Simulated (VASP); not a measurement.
# W4C3 in VASP: single point with r2SCAN+rVV10

Aim: the single point of W4C3 with r2SCAN+rVV10.

All numbers are computed with VASP 6.6.1; they aren't measurements. Logs are shortened: lines on timing, memory, paths and dates and some standing lists are left out, and cuts for length are marked.

### 1 The cell of the first run

The cell holds a slab with vacuum, 7 atoms: a = 2.906 Å, b = 2.906 Å, c = 29.447 Å, α = 90.00°, β = 90.00°, γ = 120.00°.

### 2 Single point, r2SCAN+rVV10

Contents of POSCAR:

```
W4C3
1.0
    1.4528808022      2.5164633669      0.0000000000
   -2.9057616045      0.0000000000      0.0000000000
    0.0000000000      0.0000000000     29.4472668915
W C
4 3
Direct
    0.0000000000      0.0000000000      0.2037540537
    0.0000000000      0.0000000000      0.2984864174
    0.0000000000      0.0000000000      0.3947666283
    0.0000000000      0.0000000000      0.4905146535
    0.6666666667      0.3333333333      0.2498502591
    0.6666666667      0.3333333333      0.3469459441
    0.6666666667      0.3333333333      0.4437671335
```

Contents of INCAR.step1:

```
SYSTEM = W4C3
ALGO     = Normal         ! electronic algorithm
DIPOL    = 0.5 0.5 0.347
EDIFF    = 1E-5           ! SCF threshold, eV
ENCUT    = 580            ! plane-wave cutoff, eV
GGA      = PE             ! functional
GGA_COMPAT= .False.      
IDIPOL   = 3            
ISMEAR   = 1              ! smearing method
LASPH    = .True.         ! aspherical terms in the spheres
LCHARG   = .False.        ! write CHGCAR
LDIPOL   = .True.       
LREAL    = .False.        ! projectors in reciprocal space
LWAVE    = .True.         ! write WAVECAR
NBANDS   = 43             ! bands
NELM     = 120            ! most SCF steps
NELMDL   = -8           
PREC     = Accurate       ! precision mode
SIGMA    = 0.1            ! smearing width, eV
```

Contents of INCAR.step2:

```
SYSTEM = W4C3
ALGO     = Normal         ! electronic algorithm
BPARAM   = 11.95        
CPARAM   = 0.0093       
DIPOL    = 0.5 0.5 0.347
EDIFF    = 1E-6           ! SCF threshold, eV
ENCUT    = 580            ! plane-wave cutoff, eV
GGA_COMPAT= .False.      
IDIPOL   = 3            
ISIF     = 2              ! what is computed and relaxed
ISMEAR   = 1              ! smearing method
ISTART   = 1            
IVDW_NL  = 2            
LASPH    = .True.         ! aspherical terms in the spheres
LCHARG   = .False.        ! write CHGCAR
LDIPOL   = .True.       
LMIXTAU  = .True.       
LREAL    = .False.        ! projectors in reciprocal space
LUSE_VDW = .True.       
LWAVE    = .False.        ! write WAVECAR
METAGGA  = R2SCAN         ! meta-GGA
NBANDS   = 43             ! bands
NELM     = 120            ! most SCF steps
PREC     = Accurate       ! precision mode
SIGMA    = 0.1            ! smearing width, eV
```

Contents of KPOINTS:

```
k-points
0
Gamma
  15 15 1
  0 0 0
```

Potentials or basis: VASP PAW PBE potentials, release 64 (W_sv, C).

Run with:

```console
> cat potpaw_PBE.64/W_sv/POTCAR potpaw_PBE.64/C/POTCAR > POTCAR
> cp INCAR.step1 INCAR
> mpirun -np 1 vasp_std > vasp.out
> cp INCAR.step2 INCAR
> mpirun -np 1 vasp_std > vasp.out
```

OUTCAR:

```text
SYSTEM = W4C3
   BPARAM = 11.95
   EDIFF = 1E-6
   ENCUT = 580
   ISIF = 2
   ISMEAR = 1
   ISTART = 1
   IVDW_NL = 2
   LASPH = .True.
   LREAL = .False.
   METAGGA = R2SCAN
   NELM = 120
   PREC = Accurate

 ion  position               nearest neighbor table
   1  0.000  0.000  0.204-   5 2.16   5 2.16   5 2.16   2 2.79
   2  0.000  0.000  0.298-   6 2.20   6 2.20   6 2.20   5 2.21   5 2.21   5 2.21   1 2.79   3 2.84

   3  0.000  0.000  0.395-   6 2.19   6 2.19   6 2.19   7 2.21   7 2.21   7 2.21   4 2.82   2 2.84

   4  0.000  0.000  0.491-   7 2.17   7 2.17   7 2.17   3 2.82
   5  0.667  0.333  0.250-   1 2.16   1 2.16   1 2.16   2 2.21   2 2.21   2 2.21
   6  0.667  0.333  0.347-   3 2.19   3 2.19   3 2.19   2 2.20   2 2.20   2 2.20
   7  0.667  0.333  0.444-   4 2.17   4 2.17   4 2.17   3 2.21   3 2.21   3 2.21

  LATTYP: Found a hexagonal cell.
 ALAT       =     2.9057616045
 C/A-ratio  =    10.1340959443

  Lattice vectors:

 A1 = (   1.4528808022,   2.5164633669,   0.0000000000)
 A2 = (  -2.9057616045,   0.0000000000,   0.0000000000)
 A3 = (   0.0000000000,   0.0000000000,  29.4472668915)

Analysis of symmetry for initial positions (statically):
=====================================================================
 Subroutine PRICEL returns:
 Original cell was already a primitive cell.

 Routine SETGRP: Setting up the symmetry group for a
 hexagonal supercell.

 Subroutine GETGRP returns: Found  6 space group operations
 (whereof  6 operations were pure point group operations)
 out of a pool of 24 trial point group operations.

The static configuration has the point symmetry C_3v.

Analysis of symmetry for dynamics (positions and initial velocities):
=====================================================================
 Subroutine PRICEL returns:
 Original cell was already a primitive cell.

 Routine SETGRP: Setting up the symmetry group for a
 hexagonal supercell.

 Subroutine GETGRP returns: Found  6 space group operations
 (whereof  6 operations were pure point group operations)
 out of a pool of 24 trial point group operations.

The dynamic configuration has the point symmetry C_3v.

 Subroutine INISYM returns: Found  6 space group operations
 (whereof  6 operations are pure point group operations),
 and found     1 'primitive' translations

----------------------------------------------------------------------------------------

                                     Primitive cell

  volume of cell :     215.3256

  direct lattice vectors                    reciprocal lattice vectors
     1.452880802  2.516463367  0.000000000     0.000000000  0.397383095  0.000000000
    -2.905761604  0.000000000  0.000000000    -0.344143855  0.198691547  0.000000000
     0.000000000  0.000000000 29.447266891     0.000000000  0.000000000  0.033959009

  length of vectors
     2.905761605  2.905761604 29.447266891     0.397383095  0.397383095  0.033959009

  position of ions in fractional coordinates (direct lattice)
     0.000000000  0.000000000  0.203754054
     0.000000000  0.000000000  0.298486417
     0.000000000  0.000000000  0.394766628
     0.000000000  0.000000000  0.490514654
     0.666666667  0.333333333  0.249850259
     0.666666667  0.333333333  0.346945944
     0.666666667  0.333333333  0.443767134

  ion indices of the primitive-cell ions
   primitive index   ion index
                 1           1
                 2           2
                 3           3
                 4           4
                 5           5
                 6           6
                 7           7

----------------------------------------------------------------------------------------

 KPOINTS: k-points

Automatic generation of k-mesh.
 Grid dimensions read from file:
 generate k-points for:   15   15    1

 Generating k-lattice:

  Cartesian coordinates                     Fractional coordinates (reciprocal lattice)
     0.000000000  0.026492206  0.000000000     0.066666667  0.000000000  0.000000000
    -0.022942924  0.013246103  0.000000000     0.000000000  0.066666667  0.000000000
     0.000000000  0.000000000  0.033959009     0.000000000  0.000000000  1.000000000

  Length of vectors
     0.026492206  0.026492206  0.033959009

  Shift w.r.t. Gamma in fractional coordinates (k-lattice)
     0.000000000  0.000000000  0.000000000

 Subroutine IBZKPT returns following result:
 ===========================================

 Found     27 irreducible k-points:

 Following reciprocal coordinates:
            Coordinates               Weight
  0.000000  0.000000  0.000000      1.000000
  0.066667  0.000000  0.000000      6.000000
  0.133333  0.000000  0.000000      6.000000
  0.200000  0.000000  0.000000      6.000000
  0.266667  0.000000  0.000000      6.000000
  0.333333  0.000000  0.000000      6.000000
[... 16 lines left out ...]
  0.333333  0.200000  0.000000     12.000000
  0.400000  0.200000  0.000000      6.000000
 [... further k-points ...]
   k-points           NKPTS =     27   k-points in BZ     NKDIM =     27   number of bands    NBANDS=     43
   number of dos      NEDOS =    301   number of ions     NIONS =      7
   total plane-waves  NPLWV = 138240
   dimension x,y,z NGX =    24 NGY =   24 NGZ =  240
   dimension x,y,z NGXF=    48 NGYF=   48 NGZF=  480
   ions per type =               4   3
   NGX,Y,Z   is equivalent  to a cutoff of  13.73, 13.73, 13.55 a.u.
   NGXF,Y,Z  is equivalent  to a cutoff of  27.46, 27.46, 27.10 a.u.
 SYSTEM =  W4C3
   PREC   = accura    normal or accurate (medium, high low for compatibility)
   ISTART =      1    job   : 0-new  1-cont  2-samecut
   ICHARG =      0    charge: 1-file 2-atom 10-const
   ISPIN  =      1    spin polarized calculation?
   LNONCOLLINEAR =      F non collinear calculations
   LSORBIT =      F    spin-orbit coupling
   LASPH  =      T    aspherical Exc in radial PAW
   ENCUT  =  580.0 eV  42.63 Ry    6.53 a.u.   5.71  5.71 57.82*2*pi/ulx,y,z
   NELM   =    120;   NELMIN=  2; NELMDL=  0     # of ELM steps
   EDIFF  = 0.1E-05   stopping-criterion for ELM
   LREAL  =      F    real-space projection
   EDIFFG = 0.1E-04   stopping-criterion for IOM
   NSW    =      0    number of steps for IOM
   IBRION =     -1    ionic relax: 0-MD 1-quasi-New 2-CG
   NFREE  =      0    steps in history (QN), initial steepest desc. (CG)
   ISIF   =      2    stress and relaxation
   ISYM   =      2    0-nonsym 1-usesym 2-fastsym
   POTIM  = 0.5000    time-step for ionic-motion
   TEBEG  =    0.0;   TEEND  =   0.0 temperature during run
   PSTRESS=    0.0 pullay stress
   NELECT =      68.0000    total number of electrons
   NUPDOWN=      -1.0000    fix difference up-down
   EMIN   =  10.00;   EMAX   =-10.00  energy-range for DOS
   EFERMI =   0.00;   METHOD = LEGACY
   ISMEAR =     1;   SIGMA  =   0.10  broadening in eV -4-tet -1-fermi 0-gaus
   EFERMI_NEDOS =   21; number of points for ismear=-14 and -15
   IALGO  =     38    algorithm
   IMIX   =      4    mixing-type and parameters
     AMIX     =   0.40;   BMIX     =  1.00
     AMIX_MAG =   1.60;   BMIX_MAG =  1.00
  volume/ion in A,a.u.               =      30.76       207.58
  Fermi-wavevector in a.u.,A,eV,Ry     =   1.114840  2.106742 16.910254  1.242869
  Thomas-Fermi vector in A             =   2.251439
   LORBIT       =      0    0 simple, 1 ext, 2 COOP (PROOUT), +10 PAW based schemes
   METAGGA = R2SCAN    functional components
   LHFCALC =     F    Hartree Fock is set to
   AEXX    =    0.0000 exact exchange contribution
   IVDW_NL    =     2    kernel type
   BPARAM     =11.9500
   IVDW    =     0    specifies the selected vdW correction
   LEPSILON=     F    determine dielectric tensor
   LRPA    =     F    only Hartree local field effects (RPA)
 non-spin polarized calculation
 Methfessel and Paxton  Order N= 1 SIGMA  =   0.10
  energy-cutoff  :      580.00
  volume of cell :      215.33
 maximum number of plane-waves:      6858
 NGX is ok and might be reduce to    24
   NGX = 11   NGY = 11   NGZ =115

 dipolmoment           0.000000      0.000000     -0.001590 electrons x Angstroem

 number of electron      67.9999999 magnetization

 dipolmoment           0.000000      0.000000      0.000074 electrons x Angstroem

 Free energy of the ion-electron system (eV)
  ---------------------------------------------------
  ext. energy  EPLUGINS =         0.00000000
  ---------------------------------------------------
  free energy    TOTEN  =      -231.70534570 eV

  energy without entropy =     -231.70699451  energy(sigma->0) =     -231.70589530

 E-fermi :   0.8095     XC(G=0):  -6.1484

 val. band max:        0.7564492332   @ k =   0.4000   0.0667   0.0000
 cond. band min:       0.9309938340   @ k =   0.0667   0.0667   0.0000
 fundamental gap:      0.1745446007
 Fermi energy:         0.8095074448

 k-point     1 :       0.0000    0.0000    0.0000
  band No.  band energies     occupation
      1     -75.4606      2.00000
      2     -75.4313      2.00000
      3     -75.1748      2.00000
      4     -75.1633      2.00000
      5     -39.4911      2.00000
      6     -39.2095      2.00000
[... 35 lines left out ...]
     42       3.7438      0.00000
     43       3.9352      0.00000

 k-point     2 :       0.0667    0.0000    0.0000
  band No.  band energies     occupation
      1     -75.4578      2.00000
      2     -75.4285      2.00000
      3     -75.1721      2.00000
      4     -75.1606      2.00000
      5     -39.4836      2.00000
      6     -39.2031      2.00000
[... 35 lines left out ...]
     42       3.7895      0.00000
     43       3.8909      0.00000

 k-point     3 :       0.1333    0.0000    0.0000
  band No.  band energies     occupation
      1     -75.4498      2.00000
      2     -75.4207      2.00000
      3     -75.1644      2.00000
      4     -75.1530      2.00000
      5     -39.4624      2.00000
      6     -39.1850      2.00000
[... 919 lines left out ...]
      6     -39.3216      2.00000
[... 35 lines left out ...]
     42       5.4936      0.00000
     43       6.3084      0.00000

 k-point    24 :       0.4000    0.2000    0.0000
  band No.  band energies     occupation
      1     -75.3901      2.00000
      2     -75.3615      2.00000
      3     -75.1071      2.00000
      4     -75.0954      2.00000
      5     -39.3987      2.00000
      6     -39.3374      2.00000
[... 35 lines left out ...]
     42       5.3504      0.00000
     43       6.5794      0.00000

 [... further k-points ...]

------------------------ aborting loop because EDIFF is reached ----------------------------------------

 vacuum level on the upper side and lower side of the slab       (xc-potential included)         0.056         0.053

  FORCE on cell =-STRESS in cart. coord.  units (eV):
  Direction    XX          YY          ZZ          XY          YZ          ZX
  --------------------------------------------------------------------------------------
  -------------------------------------------------------------------------------------
  Total       -5.1634704     -5.1634704     -0.2891101      0.0000000     -0.0000000      0.0000000
  in kB      -38.4199408    -38.4199408     -2.1511878      0.0000000     -0.0000000      0.0000000
  external PRESSURE =     -26.3303565 kB  Pullay stress =       0.0000000 kB

 VOLUME and BASIS-vectors are now :
 -----------------------------------------------------------------------------
  energy-cutoff  :      580.00
  volume of cell :      215.33
      direct lattice vectors                 reciprocal lattice vectors
     1.452880802  2.516463367  0.000000000     0.000000000  0.397383095  0.000000000
    -2.905761604  0.000000000  0.000000000    -0.344143855  0.198691547  0.000000000
     0.000000000  0.000000000 29.447266891     0.000000000  0.000000000  0.033959009

 POSITION                                       TOTAL-FORCE (eV/Angst)
 -----------------------------------------------------------------------------------
      0.00000      0.00000      6.00000        -0.000000     -0.000000     -0.090287
      0.00000      0.00000      8.78961        -0.000000     -0.000000      0.039795
      0.00000      0.00000     11.62480         0.000000      0.000000      0.493143
      0.00000      0.00000     14.44432        -0.000000     -0.000000     -0.431627
      0.00000      1.67764      7.35741         0.000000     -0.000000     -0.026120
      0.00000      1.67764     10.21661         0.000000      0.000000     -0.173529
      0.00000      1.67764     13.06773         0.000000      0.000000      0.188625
 -----------------------------------------------------------------------------------
    total drift:                               -0.000000     -0.000000     -0.000771

  FREE ENERGIE OF THE ION-ELECTRON SYSTEM (eV)
  ---------------------------------------------------
  free  energy   TOTEN  =      -231.7053456970 eV

  energy  without entropy=     -231.7069945128  energy(sigma->0) =     -231.70589530

 vacuum level on the upper side and lower side of the slab         6.100         6.097
```

It took 53 min on 1 thread of Intel Xeon Platinum 8488C (Sapphire Rapids), shared host; peak memory 0.98 GiB.

What came out:

| Property | Result |
| --- | --- |
| Free energy | -231.7053 eV |
| Largest force | 0.493 eV/Å |
| Band gap on the k mesh | zero (bands 34 and 35 overlap by 0.56 eV) |

Forces in eV/Å, atoms in the order of the input:
```
W    0.000  0.000 -0.090
W    0.000  0.000  0.040
W    0.000  0.000  0.493
W    0.000  0.000 -0.432
C    0.000  0.000 -0.026
C    0.000  0.000 -0.174
C    0.000  0.000  0.189
```

Caveat: the PAW data sets were made with another functional, which shifts forces and pressure a little; spin-orbit coupling is left out, which moves the levels of the heavy elements.

The gap in the log of VASP goes by the Fermi energy; the results here count the filled bands.